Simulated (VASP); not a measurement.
Wanted: the native input for a VASP 6.6.1 run.

```
Task                   : single point
Functional             : PBE
Potentials or basis    : VASP PAW PBE potentials, release 64 (Pt, Se)
Cutoff                 : 500 eV
k mesh                 : 6 × 6 × 6
Occupations            : gaussian, width 0.1 eV
Spin                   : no spin polarisation
Dipole correction      : no
Further INCAR settings : ALGO = Normal; EDIFF = 1e-06; NBANDS = 18
```

The structure of PtSe2 lies in POSCAR:

```
PtSe2
1.0
    4.7745512203      0.0000000000      0.0000000000
   -2.3872756101      4.1348826484      0.0000000000
    0.0000000000      0.0000000000      2.8380403581
Pt Se
1 2
Direct
    0.0000000000      0.0000000000      0.0000000000
    0.3333333333      0.6666666667      0.5000000000
    0.6666666667      0.3333333333      0.5000000000
```

The input as run:

INCAR

```
SYSTEM = PtSe2
PREC = Accurate ; ENCUT = 500
EDIFF = 1E-6 ; ISMEAR = 0
SIGMA = 0.1 ; LREAL = .False.
LASPH = .True. ; NELM = 120
ALGO = Normal ; ISIF = 2
LWAVE = .False. ; LCHARG = .False.
GGA = PE ; NBANDS = 18
GGA_COMPAT = .False.
```

KPOINTS

```
regular mesh
0
Gamma
  6 6 6
  0 0 0
```

Potentials or basis: VASP PAW PBE potentials, release 64 (Pt, Se).

Command:

```bash
$ cat potpaw_PBE.64/Pt/POTCAR potpaw_PBE.64/Se/POTCAR > POTCAR
$ mpirun -np 1 vasp_std > vasp.out
```

It gave:

```yaml
Pressure: -0.1 GPa
Band_gap_on_the_k_mesh: zero (bands 11 and 12 overlap by 2.52 eV)
```

Caveat: the k points lie up to 0.37 Å⁻¹ apart, too coarse for converged energies and pressures of a metal; spin-orbit coupling is left out, which moves the levels of the heavy elements.

Wall time 19 s on 1 thread of Intel Xeon 8481C, with other jobs on the host, peak memory 0.19 GiB.
